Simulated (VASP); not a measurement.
Set up this calculation in VASP 6.6.1, as the native input.

- Task: single point
- Functional: revPBE
- Dispersion: D3(BJ)
- Potentials or basis: VASP PAW PBE potentials, release 64 (Si, C)
- Cutoff: 600 eV
- k mesh: 8 × 8 × 6
- Occupations: gaussian, width 0.05 eV
- Spin: no spin polarisation
- Dipole correction: no
- Further INCAR settings: ALGO = Normal; EDIFF = 1e-06; NBANDS = 16

The structure of SiC lies in POSCAR:

```
SiC
1.0
    3.0184912549      0.0000000000      0.0000000000
   -1.5092456275      2.6140901079      0.0000000000
    0.0000000000      0.0000000000      4.9513443654
Si C
2 2
Direct
    0.3333333333      0.6666666667      0.0045931826
    0.6666666667      0.3333333333      0.5045931826
    0.3333333333      0.6666666667      0.3804068174
    0.6666666667      0.3333333333      0.8804068174
```

These files were run (other wordings do the same):

INCAR

```
ALGO     = Normal         # electronic algorithm
EDIFF    = 1E-6           # SCF threshold, eV
ENCUT    = 600            # plane-wave cutoff, eV
GGA      = RE             # functional
GGA_COMPAT= False        
ISIF     = 2              # what is computed and relaxed
ISMEAR   = 0              # smearing method
IVDW     = 12             # dispersion correction
LASPH    = True           # aspherical terms in the spheres
LCHARG   = False          # write CHGCAR
LREAL    = False          # projectors in reciprocal space
LWAVE    = False          # write WAVECAR
NBANDS   = 16             # bands
NELM     = 120            # most SCF steps
PREC     = Accurate       # precision mode
SIGMA    = 0.05           # smearing width, eV
```

KPOINTS

```
k-points
0
Gamma
  8 8 6
```

Potentials or basis: VASP PAW PBE potentials, release 64 (Si, C).

Run with:

```bash
$ cat potpaw_PBE.64/Si/POTCAR potpaw_PBE.64/C/POTCAR > POTCAR
$ mpirun -np 1 vasp_std > vasp.out
```

It gave:

```json
{
 "Pressure": "9.3 GPa",
 "Largest force": "0.006 eV/Å",
 "Band gap on the k mesh": "2.47 eV (least direct gap 4.10 eV)",
 "Dispersion energy per atom": "-0.634 eV"
}
```

Caveat: the cell stands under pressure; the PAW data sets were made with another functional, which shifts forces and pressure a little.

It took 18 s on 1 thread of Intel(R) Xeon(R) Platinum 8259CL CPU @ 2.50GHz (Skylake/Cascade Lake) (shared host), peak memory 0.18 GiB.
